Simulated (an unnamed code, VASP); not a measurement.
Bi2TeO3: VASP beside the unnamed code

```xyz
6
Lattice="3.5161 0.0000 0.0000 0.0000 3.5161 0.0000 0.0000 0.0000 8.6984" Properties=species:S:1:pos:R:3 pbc="T T T"
Bi    0.0000    1.7580    5.7947
Bi    1.7580    0.0000    2.9037
Te    0.0000    0.0000    0.0000
O     1.7580    1.7580    0.0000
O     0.0000    1.7580    3.4732
O     1.7580    0.0000    5.2252
```

Change from the starting cell: species swapped into the Zr2CuSb3 type (P-4m2, No. 115).

Alike in both runs: functional PBE; k mesh 10 × 10 × 6; occupations gaussian, width 0.1 eV; no spin polarisation.

The unnamed code relaxed the structure, and its values are those at the end. VASP's run is a single point on that final structure, the one shown.

```csv
,VASP,unnamed code
version,VASP 6.6.1,unnamed code
potentials or method,"VASP PAW PBE potentials, release 64 (Bi_d, Te, O)","scalar-relativistic, plane waves, PAW"
plane-wave cutoff (eV),520,420
valence electrons in the cell,54,64
```

```csv
,VASP,unnamed code,unnamed code less VASP
gap on the k mesh at the Fermi level (eV),none,none,-
pressure (GPa),-0.1,0.0,+0.09
rms of the force components (eV/Å),0.012,0.002,-0.0099
```

A gap of «none» marks a metal or a gap that the smearing closes. VASP's potentials hold 54 valence electrons a cell and the unnamed code's 64, so a difference there can come from the potentials and not from the codes.

Spin-orbit coupling is off throughout.

Run times:

|  | VASP | unnamed code |
| --- | --- | --- |
| wall time | not given | 153 s |
| run on | 1 core | 1 thread |
| processor | Intel Xeon Platinum 8259CL (Skylake/Cascade Lake) | Arm Neoverse V2 |
| launch command | `mpirun -np 1 vasp_std > vasp.out` | `dft run input.yaml --threads 1 --pin off --max-ram 2560MiB --backend cpu --events-out ev --progress --plain --runs-dir out` |

Each run was timed once on a shared host, so it is rough. The unnamed code's time covers its whole relaxation, of 5 steps. The unnamed code was a development build. These times show the scale of the cost.
